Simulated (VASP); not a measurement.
# Be in VASP: notebook, part 2 of 2

VASP 6.6.1. Earlier steps stand in the parts before.

## (3) Single point, PBE

INCAR

```
ALGO = Fast ; EDIFF = 1E-7
ENCUT = 520 ; GGA = PE
ISIF = 2 ; ISMEAR = 0
LASPH = T ; LCHARG = F
LREAL = F ; LWAVE = F
NBANDS = 18 ; NELM = 100
PREC = Accurate ; SIGMA = 0.2
```

KPOINTS

```
k-points
0
Gamma
  10 6 10
```

POSCAR

```
Be
1.0
    1.1300590259      1.9577106180      0.0000864954
   -3.3668851832      1.9439891302     -0.0056163233
    0.0047731432     -1.3084247556      7.1859094639
Be
8
Direct
    0.3135067017      0.1038602373      0.6272030416
    0.8135348931      0.6038298892      0.6271982505
    0.1864676439      0.3961875536      0.3727852994
    0.6864731082      0.8961706541      0.3728181447
    0.5615309337      0.1888957500      0.1228717497
    0.0613760466      0.6888869862      0.1228856111
    0.9385179488      0.3111010883      0.8771063179
    0.4385927242      0.8110678411      0.8771315850
```

Potentials or basis: VASP PAW PBE potentials, release 64 (Be).

Command:

```console
$ cat potpaw_PBE.64/Be/POTCAR > POTCAR
$ mpirun -np 1 vasp_std > vasp.out
```

OUTCAR:

```text
EDIFF = 1E-7
   ENCUT = 520
   GGA = PE
   ISIF = 2
   ISMEAR = 0
   LASPH = T
   LREAL = F
   NELM = 100
   PREC = Accurate

 ion  position               nearest neighbor table
   1  0.314  0.104  0.627-   7 2.22   7 2.22   8 2.22   4 2.24   4 2.24   3 2.25   2 2.25   2 2.25
                             2 2.25   2 2.25
   2  0.814  0.604  0.627-   8 2.22   8 2.22   7 2.22   3 2.24   3 2.24   4 2.25   1 2.25   1 2.25
                             1 2.25   1 2.25
   3  0.186  0.396  0.373-   5 2.22   5 2.22   6 2.22   2 2.24   2 2.24   1 2.25   4 2.25   4 2.25
                             4 2.25   4 2.25
   4  0.686  0.896  0.373-   6 2.22   6 2.22   5 2.22   1 2.24   1 2.24   2 2.25   3 2.25   3 2.25
                             3 2.25   3 2.25
   5  0.562  0.189  0.123-   7 2.19   7 2.19   8 2.20   3 2.22   3 2.22   4 2.22   6 2.25   6 2.25
                             6 2.25   6 2.25
   6  0.061  0.689  0.123-   8 2.19   8 2.19   7 2.20   4 2.22   4 2.22   3 2.22   5 2.25   5 2.25
                             5 2.25   5 2.25
   7  0.939  0.311  0.877-   5 2.19   5 2.19   6 2.20   1 2.22   1 2.22   2 2.22   8 2.25   8 2.25
                             8 2.25   8 2.25
   8  0.439  0.811  0.877-   6 2.19   6 2.19   5 2.20   2 2.22   2 2.22   1 2.22   7 2.25   7 2.25
                             7 2.25   7 2.25

  LATTYP: Found a triclinic cell.
 ALAT       =     7.9730772184
 B/A-ratio  =     0.2835111952
 C/A-ratio  =     0.4876168406
 COS(alpha) =     0.0001125012
 COS(beta)  =     0.0839086197
 COS(gamma) =     0.4253039357

  Lattice vectors:

 A1 = (  -1.1252858827,  -3.2661353736,   7.1858229685)
 A2 = (  -1.1300590259,  -1.9577106180,  -0.0000864954)
 A3 = (   3.3668851832,  -1.9439891302,   0.0056163233)

Analysis of symmetry for initial positions (statically):
=====================================================================
 Subroutine PRICEL returns:
 Original cell was already a primitive cell.

 Routine SETGRP: Setting up the symmetry group for a
 triclinic supercell.

 Subroutine GETGRP returns: Found  1 space group operations
 (whereof  1 operations were pure point group operations)
 out of a pool of  2 trial point group operations.

The static configuration has the point symmetry C_1 .

Analysis of symmetry for dynamics (positions and initial velocities):
=====================================================================
 Subroutine PRICEL returns:
 Original cell was already a primitive cell.

 Routine SETGRP: Setting up the symmetry group for a
 triclinic supercell.

 Subroutine GETGRP returns: Found  1 space group operations
 (whereof  1 operations were pure point group operations)
 out of a pool of  2 trial point group operations.

The dynamic configuration has the point symmetry C_1 .

 Subroutine INISYM returns: Found  1 space group operations
 (whereof  1 operations are pure point group operations),
 and found     1 'primitive' translations

----------------------------------------------------------------------------------------

                                     Primitive cell

  volume of cell :      63.1433

  direct lattice vectors                    reciprocal lattice vectors
[... 57 lines left out ...]
  0.100000 -0.000000  0.000000      2.000000
  0.200000 -0.000000  0.000000      2.000000
  0.300000 -0.000000  0.000000      2.000000
  0.400000  0.000000  0.000000      2.000000
  0.500000 -0.000000  0.000000      1.000000
[... 16 lines left out ...]
 -0.400000  0.333333 -0.000000      2.000000
 -0.300000  0.333333  0.000000      2.000000
 [... further k-points ...]
   k-points           NKPTS =    304   k-points in BZ     NKDIM =    304   number of bands    NBANDS=     18
   number of dos      NEDOS =    301   number of ions     NIONS =      8
   total plane-waves  NPLWV =  29160
   dimension x,y,z NGX =    18 NGY =   30 NGZ =   54
   dimension x,y,z NGXF=    36 NGYF=   60 NGZF=  108
   ions per type =               8
   NGX,Y,Z   is equivalent  to a cutoff of  13.24, 12.83, 12.29 a.u.
   NGXF,Y,Z  is equivalent  to a cutoff of  26.48, 25.66, 24.58 a.u.
 SYSTEM =  unknown system
   PREC   = accura    normal or accurate (medium, high low for compatibility)
   ISTART =      0    job   : 0-new  1-cont  2-samecut
   ICHARG =      2    charge: 1-file 2-atom 10-const
   ISPIN  =      1    spin polarized calculation?
   LNONCOLLINEAR =      F non collinear calculations
   LSORBIT =      F    spin-orbit coupling
   LASPH  =      T    aspherical Exc in radial PAW
   ENCUT  =  520.0 eV  38.22 Ry    6.18 a.u.   4.20  7.23 13.58*2*pi/ulx,y,z
   NELM   =    100;   NELMIN=  2; NELMDL= -5     # of ELM steps
   EDIFF  = 0.1E-06   stopping-criterion for ELM
   LREAL  =      F    real-space projection
   EDIFFG = 0.1E-05   stopping-criterion for IOM
   NSW    =      0    number of steps for IOM
   IBRION =     -1    ionic relax: 0-MD 1-quasi-New 2-CG
   NFREE  =      0    steps in history (QN), initial steepest desc. (CG)
   ISIF   =      2    stress and relaxation
   ISYM   =      2    0-nonsym 1-usesym 2-fastsym
   POTIM  = 0.5000    time-step for ionic-motion
   TEBEG  =    0.0;   TEEND  =   0.0 temperature during run
   PSTRESS=    0.0 pullay stress
   NELECT =      16.0000    total number of electrons
   NUPDOWN=      -1.0000    fix difference up-down
   EMIN   =  10.00;   EMAX   =-10.00  energy-range for DOS
   EFERMI =   0.00;   METHOD = LEGACY
   ISMEAR =     0;   SIGMA  =   0.20  broadening in eV -4-tet -1-fermi 0-gaus
   EFERMI_NEDOS =   21; number of points for ismear=-14 and -15
   IALGO  =     68    algorithm
   IMIX   =      4    mixing-type and parameters
     AMIX     =   0.40;   BMIX     =  1.00
     AMIX_MAG =   1.60;   BMIX_MAG =  1.00
  volume/ion in A,a.u.               =       7.89        53.26
  Fermi-wavevector in a.u.,A,eV,Ry     =   1.035951  1.957663 14.601687  1.073194
  Thomas-Fermi vector in A             =   2.170318
   LORBIT       =      0    0 simple, 1 ext, 2 COOP (PROOUT), +10 PAW based schemes
   GGA     = PE    functional components
   LHFCALC =     F    Hartree Fock is set to
   AEXX    =    0.0000 exact exchange contribution
   IVDW    =     0    specifies the selected vdW correction
   LEPSILON=     F    determine dielectric tensor
   LRPA    =     F    only Hartree local field effects (RPA)
 non-spin polarized calculation
 RMM-DIIS sequential band-by-band and
 Gauss-broadening in eV      SIGMA  =   0.20
  energy-cutoff  :      520.00
  volume of cell :       63.14
 maximum number of plane-waves:      1722
 NGX is ok and might be reduce to    18
   NGX =  9   NGY = 15   NGZ = 27

 number of electron      16.0000000 magnetization

 Free energy of the ion-electron system (eV)
  ---------------------------------------------------
  ext. energy  EPLUGINS =         0.00000000
  ---------------------------------------------------
  free energy    TOTEN  =       -29.84652969 eV

  energy without entropy =      -29.83463725  energy(sigma->0) =      -29.84058347

 E-fermi :   7.0729     XC(G=0): -10.6130

 val. band max:        7.0663432032   @ k =  -0.3000  -0.3333   0.1000
 cond. band min:       7.1396268417   @ k =  -0.3000   0.5000   0.3000
 fundamental gap:      0.0732836386
 Fermi energy:         7.0728531368

 k-point     1 :       0.0000    0.0000    0.0000
  band No.  band energies     occupation
      1      -4.3232      2.00000
      2      -2.1970      2.00000
      3      -2.1910      2.00000
      4       2.4162      2.00000
      5       2.4706      2.00000
      6       2.5430      2.00000
[... 481 lines left out ...]
      5       1.9955      2.00000
      6       3.9834      2.00000
[... 10 lines left out ...]
     17      15.6277      0.00000
     18      15.7765      0.00000

 [... further k-points ...]
[... 5 lines left out ...]
  --------------------------------------------------------------------------------------
  -------------------------------------------------------------------------------------
  Total        0.0597983      0.0497072      0.0637398      0.0033926     -0.0002729     -0.0007303
  in kB        1.5173017      1.2612531      1.6173115      0.0860821     -0.0069238     -0.0185314
  external PRESSURE =       1.4652888 kB  Pullay stress =       0.0000000 kB

 VOLUME and BASIS-vectors are now :
 -----------------------------------------------------------------------------
  energy-cutoff  :      520.00
  volume of cell :       63.14
      direct lattice vectors                 reciprocal lattice vectors
     1.130059026  1.957710618  0.000086495     0.221115801  0.383161875  0.069620007
    -3.366885183  1.943989130 -0.005616323    -0.222795521  0.128604324  0.023564521
     0.004773143 -1.308424756  7.185909464    -0.000176793  0.000095902  0.139178809

 POSITION                                       TOTAL-FORCE (eV/Angst)
 -----------------------------------------------------------------------------------
      0.00759     -0.00499      4.50647         0.001605      0.000308      0.000151
     -1.11069      1.94586      4.50367         0.000179      0.000670      0.000276
     -1.12142      0.64747      2.67659         0.000169     -0.000818      0.000554
     -2.23977      2.59826      2.67406        -0.001243     -0.000360     -0.001248
     -0.00084      1.30576      0.88193        -0.000238     -0.001186      0.000923
     -2.24946      1.29856      0.87918         0.000742      0.001896      0.000547
      0.01733      1.29450      6.30114         0.000565     -0.000023      0.000165
     -2.23095      1.28768      6.29847        -0.001779     -0.000488     -0.001368
 -----------------------------------------------------------------------------------
    total drift:                                0.000000     -0.000000      0.000000

  FREE ENERGIE OF THE ION-ELECTRON SYSTEM (eV)
  ---------------------------------------------------
  free  energy   TOTEN  =       -29.8465296874 eV

  energy  without entropy=      -29.8346372483  energy(sigma->0) =      -29.84058347
```

Wall time 2.4 min (1 thread of Intel Xeon 6975P-C (Granite Rapids), shared host); peak memory 0.34 GiB.

What came out:

```
Free energy            : -29.8465 eV
Pressure               : 0.1 GPa
Band gap on the k mesh : zero (bands 8 and 9 overlap by 1.43 eV)
```

Forces in eV/Å, atoms in the order of the input:
```
Be   0.002  0.000  0.000
Be   0.000  0.001  0.000
Be   0.000 -0.001  0.001
Be  -0.001  0.000 -0.001
Be   0.000 -0.001  0.001
Be   0.001  0.002  0.001
Be   0.001  0.000  0.000
Be  -0.002  0.000 -0.001
```

## (4) Single point, PBE

INCAR

```
PREC = Accurate
ENCUT = 520
EDIFF = 1E-6
ISMEAR = 0
SIGMA = 0.1
LREAL = False
LASPH = True
NELM = 80
ALGO = Fast
ISIF = 2
LWAVE = False
LCHARG = False
GGA = PE
NBANDS = 12
```

KPOINTS

```
regular mesh
0
Gamma
  24 24 24
```

POSCAR

```
Be
1.0
    1.1256030999      0.6498672527      7.1924992977
   -1.1256030999      0.6498672527      7.1924992977
    0.0000000000     -1.2997345055      7.1924992977
Be
4
Direct
    0.2090876289      0.2090876289      0.2090876289
    0.7909123711      0.7909123711      0.7909123711
    0.3742768033      0.3742768033      0.3742768033
    0.6257231967      0.6257231967      0.6257231967
```

Command:

```console
$ cat potpaw_PBE.64/Be/POTCAR > POTCAR
$ mpirun -np 1 vasp_std > vasp.out
```

Wall time 22 min (1 thread of Intel Xeon 6975P-C (Granite Rapids), shared host); peak memory 0.68 GiB.

The run converged. Its results:

| Item | Value |
| --- | --- |
| Free energy | -14.9285 eV |
| Pressure | 0.1 GPa |
| Band gap on the k mesh | zero (bands 4 and 5 overlap by 2.09 eV) |

Forces in eV/Å, atoms in the order of the input:
```
Be   0.000  0.000 -0.002
Be   0.000  0.000  0.002
Be   0.000  0.000  0.003
Be   0.000  0.000 -0.003
```

Levels at points of the mesh, in eV from the Fermi level:
```tsv
k point	band 1	band 2	band 3	band 4	band 5	band 6	band 7	band 8	band 9
(0.00, 0.00, 0.00)	-11.54	-9.42	-9.41	-4.76	0.69	10.12	10.13	16.24	16.24
(0.50, 0.00, 0.00)	-4.83	-4.70	-3.37	-2.91	0.59	2.23	3.60	4.67	8.47
(0.50, 0.50, 0.00)	-5.09	-3.96	-3.96	-2.88	1.12	2.09	2.80	5.12	8.09
(0.50, 0.50, 0.50)	-11.01	-11.00	-6.89	-6.86	3.88	4.18	16.49	16.49	16.52
```

## (5) The runs side by side

```csv
cell,k mesh,smearing,further INCAR settings,gap on the mesh (eV),pressure (GPa)
"a = 2.240, b = 2.240, c = 7.366 Å, angles 98.6, 98.6, 60.1°, 4 atoms, atomic positions A",8 × 8 × 4,gaussian 0.1 eV,ALGO = Fast; EDIFF = 1e-07; NBANDS = 12,none,0.2
"a = 2.260, b = 3.888, c = 7.304 Å, angles 95.3, 98.9, 90.0°, 8 atoms, atomic positions B",10 × 6 × 10,gaussian 0.2 eV,ALGO = Fast; EDIFF = 1e-07; NBANDS = 18,none,0.1
"a = 7.309 Å, angles 17.7°, 4 atoms, atomic positions C",24 × 24 × 24,gaussian 0.1 eV,ALGO = Fast; EDIFF = 1e-06; NBANDS = 12,none,0.1
```

Alike in all rows: task single point; level PBE; potentials or basis VASP PAW PBE potentials, release 64 (Be); no spin polarisation; cutoff (eV) 520.

Caveats: some runs use coarse meshes.

Total energies depend on the potentials used, so only differences within one code and one set of settings carry meaning.

The gap in the log of VASP goes by the Fermi energy; the results here count the filled bands.